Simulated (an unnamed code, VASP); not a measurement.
# Two plane-wave programs on CsBr

The input INCAR:

```
  ALGO = Normal
  EDIFF = 1E-6
  ENCUT = 500
  GGA = PE
  GGA_COMPAT = False
  ISIF = 2
  ISMEAR = 0
  LASPH = True
  LCHARG = False
  LORBIT = 11
  LORBMOM = True
  LREAL = False
  LSORBIT = True
  LWAVE = False
  MAGMOM = 0 0 0 0 0 0
  NBANDS = 28
  NELM = 200
  PREC = Accurate
  SIGMA = 0.01
```

The input KPOINTS:

```
k-points
0
Gamma
  6 6 6
```

The input POSCAR:

```
CsBr
1.0
    4.3195965033      0.0000000000      0.0000000000
    0.0000000000      4.3195965033      0.0000000000
    0.0000000000      0.0000000000      4.3195965033
Cs Br
1 1
Direct
    0.0000000000      0.0000000000      0.0000000000
    0.5000000000      0.5000000000      0.5000000000
```

Input for the unnamed code:

```yaml
crystal:
  lattice:
    - [4.3195965033, 0.0, 0.0]
    - [0.0, 4.3195965033, 0.0]
    - [0.0, 0.0, 4.3195965033]
  atoms:
    - { symbol: Cs, position: [0.0, 0.0, 0.0] }
    - { symbol: Br, position: [0.5, 0.5, 0.5] }
kpoints:
  mp_grid: { grid: [6, 6, 6] }
  band_path:
    path: [[0.0, 0.0, 0.0], [0.0, 0.5, 0.0], [0.5, 0.5, 0.0], [0.5, 0.5, 0.5]]
    npoints: 1
hamiltonian:
  xc: pbe
scf:
  occupations: { method: fixed }
  n_extra_bands: 8
magnetization:
  noncollinear: true
  spin_orbit: true
output:
  forces: true
  stress: true
  eigenvalues: true
```

Alike in both runs: task single point; functional PBE; k mesh 6 × 6 × 6; non-collinear spin, spin-orbit coupling.

```csv
,VASP,unnamed code
version,VASP 6.6.1,unnamed code
potentials or method,"VASP PAW PBE potentials, release 64 (Cs_sv, Br)","plane waves, PAW"
plane-wave cutoff (eV),500,420
occupations,"gaussian, width 0.01 eV",fixed
valence electrons in the cell,16,16
```

```csv
,VASP,unnamed code,unnamed code less VASP
pressure (GPa),0.7,0.7,-0.03
```

Cost of the runs:

- unnamed code: 6 s of wall time on 2 threads (processor not recorded), started by `dft run input.yaml --threads 2 --pin off --max-ram 2211MiB --backend cpu --events-out ev --progress --plain --runs-dir out`.

Each time is that of a single run on a shared host, so it is rough. A time includes anything else that the run computed. The unnamed code was a development build. These times show the scale of the cost.
